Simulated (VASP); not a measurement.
Crystal: WS2.

```
W S
1.0
     0.00000    3.00794    3.00794
     3.00794    0.00000    3.00794
     3.00794    3.00794    0.00000
W S
1 2
Direct
  0.00000 0.00000 0.00000
  0.25000 0.25000 0.25000
  0.75000 0.75000 0.75000
```

Base run:

```yaml
Program: VASP 6.6.1
Functional: LDA
Potentials_or_basis: VASP PAW LDA potentials, release 64 (W_sv, S)
Cutoff: 500 eV
k_mesh: 6 × 6 × 6
Occupations: gaussian, width 0.05 eV
Spin: collinear spin
Starting_moments: "[1.69, -0.11, -0.11] μB"
Fixed_moment: 2 μB
Hubbard_terms: W d U = 7.0 eV, J = 0.5 eV
```

Its results: pressure -3.4 GPa; site moments W +1.72; S -0.04 μB.

Task: After a change of settings the same cell gave: pressure -8.5 GPa; site moments W +1.01; S -0.20 μB. Which change was it?
A. fixed moment from 2 μB to none; moments at the start from [1.69, -0.11, -0.11] to [1.53, -0.1, -0.1]
B. fixed moment from 2 μB to 0.5 μB; moments at the start from [1.69, -0.11, -0.11] to [0.5, 0.0, 0.0]
C. fixed moment from 2 μB to none; moments at the start from [1.69, -0.11, -0.11] to [2.0, 0.0, 0.0]
D. fixed moment from 2 μB to none

Result: B.

Caveats: the cell stands under tension; the total moment is fixed, so each spin has its own Fermi level and the state may be an excited one.

Cost: 6 timed runs behind this (LDA+U single point; inputs of 3 atoms) needed 24 to 69 s of wall time each (median 32 s), on one MPI rank of Intel Xeon (Emerald Rapids) or Intel Xeon 8481C. Launch command: `mpirun -np 1 vasp_std > vasp.out`. The hosts were shared with other jobs.
